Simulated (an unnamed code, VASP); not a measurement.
Given: the input of a run of the unnamed code on Cu3O2.

The input input.yaml:

```yaml
crystal:
  lattice:
    - [-2.022982, 2.022982, 3.673617]
    - [2.022982, -2.022982, 3.673617]
    - [2.022982, 2.022982, -3.673617]
  atoms:
    - { symbol: Cu, position: [0.0, 0.0, 0.0] }
    - { symbol: Cu, position: [0.75, 0.25, 0.5] }
    - { symbol: Cu, position: [0.25, 0.75, 0.5] }
    - { symbol: O, position: [0.5, 0.0, 0.5] }
    - { symbol: O, position: [0.0, 0.5, 0.5] }
hamiltonian:
  xc: rpbe
  pseudopotentials: { kind: paw }
kpoints:
  mp_grid: { grid: [9, 9, 9] }
scf:
  occupations: { method: fermi_dirac, width: 0.05 }
output:
  forces: true
  stress: true
  eigenvalues: true
relax:
  f_tol: 0.01
  max_steps: 40
  cell: { stress_tol: 0.05 }
```

Potentials or basis: unnamed-code PAW.

The run is started by

```sh
$ dft run input.yaml --threads 2 --pin off --max-ram 5632MiB --backend cpu --events-out ev --progress --plain --runs-dir out
```

Question: Set up the same calculation for VASP 6.6.1. Potentials there: VASP PAW PBE potentials, release 64 (Cu, O).

Answer: As run (the cutoff follows the program's own potentials):

Contents of INCAR:

```
SYSTEM = Cu3O2
ALGO = Normal
EDIFF = 1E-7
EDIFFG = -0.01
ENCUT = 600
GGA = RP
IBRION = 2
ISIF = 3
ISMEAR = -1
LASPH = .TRUE.
LCHARG = .FALSE.
LREAL = .FALSE.
LWAVE = .FALSE.
NELM = 100
NSW = 60
PREC = Accurate
SIGMA = 0.05
```

File KPOINTS:

```
k-points
0
G
  9 9 9
  0 0 0
```

File POSCAR:

```
Cu3O2
1.0
   -2.0229820000      2.0229820000      3.6736170000
    2.0229820000     -2.0229820000      3.6736170000
    2.0229820000      2.0229820000     -3.6736170000
Cu O
3 2
Direct
    0.0000000000      0.0000000000      0.0000000000
    0.7500000000      0.2500000000      0.5000000000
    0.2500000000      0.7500000000      0.5000000000
    0.5000000000      0.0000000000      0.5000000000
    0.0000000000      0.5000000000      0.5000000000
```

Potentials or basis: VASP PAW PBE potentials, release 64 (Cu, O).

Launch:

```bash
$ cat potpaw_PBE.64/Cu/POTCAR potpaw_PBE.64/O/POTCAR > POTCAR
$ mpirun -np 1 vasp_std > vasp.out
```

Both were run:

|  | VASP | unnamed code | unnamed code less VASP |
| --- | --- | --- | --- |
| gap on the k mesh at the Fermi level, each at its own relaxed structure (eV) | none | none | - |
| relaxed volume (Å³/atom) | 12.74 | 12.69 | -0.047 |
| relaxed length of the cell vector where the two differ most in proportion (Å) | 4.726 | 4.717 | -0.0093 |

VASP's potentials were made for PBE, not for RPBE. A gap of «none» marks a metal or a gap that the smearing closes. VASP's potentials hold 45 valence electrons a cell and the unnamed code's 69, so a difference there can come from the potentials and not from the codes.

Noted on the unnamed code's run: the plane-wave basis is chosen anew once the cell has moved, so the energies of steps on either side of that aren't comparable.

Time and hardware:

|  | unnamed code | VASP |
| --- | --- | --- |
| wall time | 48 s | not given |
| run on | 2 threads | 1 core |
| processor | Arm Neoverse V1 | AMD EPYC 7R32 (Zen 2) |
| launch command | `dft run input.yaml --threads 2 --pin off --max-ram 5632MiB --backend cpu --events-out ev --progress --plain --runs-dir out` | `mpirun -np 1 vasp_std > vasp.out` |

Each run was timed once on a shared host, so it is rough. The unnamed code's time covers its whole relaxation, of 7 steps. The unnamed code was a development build.
